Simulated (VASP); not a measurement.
LiSi16 (a cell with a defect): single point with PBE

LiSi16 (a cell with a defect):

```
Si Li
1.0
     0.00000    5.43000    5.43000
     5.43000    0.00000    5.43000
     5.43000    5.43000    0.00000
Si Li
16 1
Direct
  0.96077 0.00893 0.03669
  0.13376 0.12173 0.14473
  0.02282 0.98460 0.50328
  0.11040 0.12342 0.65297
  0.00360 0.47522 0.99181
  0.13642 0.62375 0.07424
  0.02211 0.49174 0.47406
  0.09669 0.64680 0.61988
  0.51479 0.00400 0.97641
  0.57377 0.12235 0.15343
  0.50677 0.99616 0.49909
  0.63616 0.13760 0.60364
  0.52205 0.50113 0.99682
  0.65393 0.64238 0.10524
  0.47275 0.49192 0.54117
  0.64827 0.61215 0.62368
  0.32801 0.94661 0.85565
```

| Item | Value |
| --- | --- |
| Program | VASP 6.6.1 |
| Task | single point |
| Functional | PBE |
| Potentials or basis | VASP PAW PBE potentials, release 64 (Si, Li_sv) |
| Cutoff | 520 eV |
| k mesh | 2 × 2 × 2 |
| Occupations | fermi-dirac, width 0.05 eV |
| Spin | collinear spin, zero start |
| Starting moments | [0.0, 0.0, 0.0, 0.0, 0.0, 0.0, 0.0, 0.0, 0.0, 0.0, 0.0, 0.0, 0.0, 0.0, 0.0, 0.0, 0.0] μB |
| Dipole correction | no |
| Further INCAR settings | LREAL = Auto; ALGO = Normal; EDIFF = 1e-07; NBANDS = 52 |

```json
{
  "Largest force": "3.578 eV/Å",
  "Net moment": "0.00 μB per cell",
  "Valence electrons inside the program's atomic spheres": "Si 1.65, 1.71, 1.74, 1.68, 1.64, 1.66, 1.73, 1.70, 1.72, 1.69, 1.67 (each value once); Li 2.14"
}
```

Forces in eV/Å, atoms in the order of the input:
```
Si  -0.342 -0.030 -0.641
Si  -1.737 -0.527 -0.487
Si   2.741 -0.919  0.931
Si  -0.426 -0.688  0.252
Si   0.034 -0.474  1.374
Si   1.642  1.332  0.636
Si  -0.080 -0.721  0.431
Si  -2.484  1.811 -1.831
Si   0.532  0.178  0.114
Si  -0.459 -0.457  2.665
Si   0.341  0.601 -1.219
Si  -0.723  0.445 -0.037
Si   0.114 -0.219 -0.649
Si   1.134  0.240 -2.842
Si  -0.086 -1.085  2.128
Si  -0.040 -0.549 -0.277
Li  -0.161  1.062 -0.548
```

Levels at points of the mesh, in eV from the Fermi level:
Spin up:
```
           k point  band 29  band 30  band 31  band 32  band 33  band 34  band 35  band 36  band 37  band 38
(0.00, 0.00, 0.00)    -1.68    -1.42    -0.85    -0.75    -0.68    -0.39    -0.36    -0.08    -0.03     0.24
(0.50, 0.00, 0.00)    -2.76    -1.51    -1.43    -1.36    -1.03     0.23     0.35     0.47     0.57     0.75
(0.00, 0.50, 0.00)    -2.26    -1.88    -1.35    -1.28    -0.87     0.16     0.52     0.57     0.74     0.79
(0.00, 0.00, 0.50)    -2.69    -1.62    -1.45    -1.32    -1.18     0.15     0.37     0.50     0.60     0.62
(0.50, 0.50, 0.50)    -2.50    -1.88    -1.29    -1.07    -1.01     0.14     0.28     0.43     0.55     0.80
(0.50, 0.50, 0.00)    -2.45    -2.09    -1.93    -1.74    -1.46     0.06     0.27     1.31     1.36     1.48
(0.00, 0.50, 0.50)    -2.26    -2.17    -1.96    -1.74    -1.59     0.13     0.22     1.23     1.32     1.51
(0.50, 0.00, 0.50)    -2.48    -2.16    -1.94    -1.66    -1.64     0.16     0.31     1.23     1.44     1.54
```
Spin down:
| k point | band 29 | band 30 | band 31 | band 32 | band 33 | band 34 | band 35 | band 36 | band 37 | band 38 |
| --- | --- | --- | --- | --- | --- | --- | --- | --- | --- | --- |
| (0.00, 0.00, 0.00) | -1.68 | -1.42 | -0.85 | -0.75 | -0.68 | -0.39 | -0.36 | -0.08 | -0.03 | 0.24 |
| (0.50, 0.00, 0.00) | -2.76 | -1.51 | -1.43 | -1.36 | -1.03 | 0.23 | 0.35 | 0.47 | 0.57 | 0.75 |
| (0.00, 0.50, 0.00) | -2.26 | -1.88 | -1.35 | -1.28 | -0.87 | 0.16 | 0.52 | 0.57 | 0.74 | 0.79 |
| (0.00, 0.00, 0.50) | -2.69 | -1.62 | -1.45 | -1.32 | -1.18 | 0.15 | 0.37 | 0.50 | 0.60 | 0.62 |
| (0.50, 0.50, 0.50) | -2.50 | -1.88 | -1.29 | -1.07 | -1.01 | 0.14 | 0.28 | 0.43 | 0.55 | 0.80 |
| (0.50, 0.50, 0.00) | -2.45 | -2.09 | -1.93 | -1.74 | -1.46 | 0.06 | 0.27 | 1.31 | 1.36 | 1.48 |
| (0.00, 0.50, 0.50) | -2.26 | -2.17 | -1.96 | -1.74 | -1.59 | 0.13 | 0.22 | 1.23 | 1.32 | 1.51 |
| (0.50, 0.00, 0.50) | -2.48 | -2.16 | -1.94 | -1.66 | -1.64 | 0.16 | 0.31 | 1.23 | 1.44 | 1.54 |

Wall time 10 min on 1 thread of Intel(R) Xeon(R) Platinum 8375C CPU @ 2.90GHz (Ice Lake), on a shared host, peak memory 0.71 GiB.

Caveat: the k points lie up to 0.50 Å⁻¹ apart; no moment was typed at the start, so none could form.
